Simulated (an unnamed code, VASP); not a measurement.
# SnO2: VASP beside the unnamed code

File INCAR:

```
PREC = Accurate
ENCUT = 520
EDIFF = 1E-7
ISMEAR = 0
SIGMA = 0.05
LREAL = F
LASPH = T
NELM = 100
ALGO = Normal
ISIF = 2
LWAVE = F
LCHARG = F
GGA = CA
NBANDS = 64
```

File KPOINTS:

```
Automatic mesh
0
Gamma
  6 6 6
```

Contents of POSCAR:

```
SnO2
1.0
   -3.2078313831     -1.8520423126      4.0813809037
    3.2078313831     -1.8520423126      4.0813809037
    0.0000000000      3.7040846251      4.0813809037
Sn O
4 8
Direct
    0.5122507556      0.5122507556      0.5122507556
    1.0000000000      1.0000000000      0.5000000000
    1.0000000000      0.5000000000      0.0000000000
    0.5000000000      1.0000000000      0.0000000000
    0.2451905456      0.2451905456      0.2451905456
    0.7451905456      0.7451905456      0.2451905456
    0.7451905456      0.2451905456      0.7451905456
    0.2451905456      0.7451905456      0.7451905456
    0.7548094544      0.7548094544      0.7548094544
    0.2548094544      0.2548094544      0.7548094544
    0.2548094544      0.7548094544      0.2548094544
    0.7548094544      0.2548094544      0.2548094544
```

Input for the unnamed code:

```yaml
crystal:
  lattice:
    - [-3.2078313831, -1.8520423126, 4.0813809037]
    - [3.2078313831, -1.8520423126, 4.0813809037]
    - [0.0, 3.7040846251, 4.0813809037]
  atoms:
    - { symbol: Sn, position: [0.5122507556, 0.5122507556, 0.5122507556] }
    - { symbol: Sn, position: [1.0, 1.0, 0.5] }
    - { symbol: Sn, position: [1.0, 0.5, 0.0] }
    - { symbol: Sn, position: [0.5, 1.0, 0.0] }
    - { symbol: O, position: [0.2451905456, 0.2451905456, 0.2451905456] }
    - { symbol: O, position: [0.7451905456, 0.7451905456, 0.2451905456] }
    - { symbol: O, position: [0.7451905456, 0.2451905456, 0.7451905456] }
    - { symbol: O, position: [0.2451905456, 0.7451905456, 0.7451905456] }
    - { symbol: O, position: [0.7548094544, 0.7548094544, 0.7548094544] }
    - { symbol: O, position: [0.2548094544, 0.2548094544, 0.7548094544] }
    - { symbol: O, position: [0.2548094544, 0.7548094544, 0.2548094544] }
    - { symbol: O, position: [0.7548094544, 0.2548094544, 0.2548094544] }
basis:
  ecutwfc: 420
kpoints:
  mp_grid: { grid: [6, 6, 6] }
hamiltonian:
  xc: lda
scf:
  occupations: { method: gaussian, width: 0.05 }
output:
  forces: true
  stress: true
  eigenvalues: true
  write_density: true
  write_potential: true
  elf: true
  volumetric_format: npy
```

Alike in both runs: task single point; functional LDA; k mesh 6 × 6 × 6; occupations gaussian, width 0.05 eV; no spin polarisation.

|  | VASP | unnamed code |
| --- | --- | --- |
| version | VASP 6.6.1 | unnamed code |
| potentials or method | VASP PAW LDA potentials, release 64 (Sn_d, O) | scalar-relativistic, plane waves, PAW |
| plane-wave cutoff (eV) | 520 | 420 |
| valence electrons in the cell | 104 | 104 |

|  | VASP | unnamed code | unnamed code less VASP |
| --- | --- | --- | --- |
| gap on the k mesh at the Fermi level (eV) | 1.40 | 1.40 | -0.001 |
| least direct gap on the mesh (eV) | 1.40 | 1.40 | -0.001 |
| pressure (GPa) | 1.2 | 0.2 | -1.00 |
| traceless stress, the component that is largest in VASP (GPa) | -1.18 | -0.49 | +0.690 |
| rms of the force components (eV/Å) | 0.397 | 0.389 | -0.0080 |

LDA's correlation is that of Perdew and Zunger in VASP and of Perdew and Wang (1992) in the unnamed code. Atom by atom the forces differ by 0.031 eV/Å (rms over components).

How long it took:

|  | VASP | unnamed code |
| --- | --- | --- |
| wall time | not given | 42 s |
| run on | 1 core | 1 thread |
| processor | Intel Xeon Platinum 8259CL (Skylake/Cascade Lake) | Arm Neoverse V2 |
| launch command | `mpirun -np 1 vasp_std > vasp.out` | `dft run input.yaml --threads 1 --pin off --max-ram 2560MiB --backend cpu --events-out ev --progress --plain --runs-dir out` |

Each time is that of a single run on a shared host, so it is rough. A time includes anything else that the run computed. The unnamed code was a development build.
